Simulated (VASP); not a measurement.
**Ge: single point with PBE**

Crystal: Ge.

```xyz
2
Lattice="0.0000 2.8806 2.8806 2.8806 0.0000 2.8806 2.8806 2.8806 0.0000" Properties=species:S:1:pos:R:3 pbc="T T T"
Ge    0.0000    0.0000    0.0000
Ge    1.4403    1.4403    1.4403
```

```yaml
Program: VASP 6.6.1
Task: single point
Functional: PBE
Potentials_or_basis: VASP PAW PBE potentials, release 64 (Ge_d)
Cutoff: 410 eV
k_mesh: 12 × 12 × 12
Occupations: gaussian, width 0.1 eV
Spin: no spin polarisation
Dipole_correction: no
k_mesh_for_the_DOS: 18 × 18 × 18
Occupations_for_the_DOS: tetrahedron
Further_INCAR_settings: ALGO = Normal; EDIFF = 1e-06
```

```json
{
 "Valence electrons inside the program's atomic spheres": "Ge 12.36"
}
```

Levels at points of the mesh, in eV from the Fermi level:
| k point | band 12 | band 13 | band 14 | band 15 | band 16 | band 17 |
| --- | --- | --- | --- | --- | --- | --- |
| (0.00, 0.00, 0.00) | -0.45 | 0.00 | 0.00 | 0.00 | 2.53 | 2.53 |
| (0.50, 0.00, 0.00) | -7.36 | -1.32 | -1.32 | 0.03 | 3.72 | 3.72 |
| (0.50, 0.50, 0.00) | -8.69 | -2.89 | -2.89 | 0.82 | 0.82 | 9.07 |

Run time: 2.1 min on 1 thread of Intel(R) Xeon(R) Processor (Emerald Rapids), with other jobs on the host, peak memory 0.22 GiB.
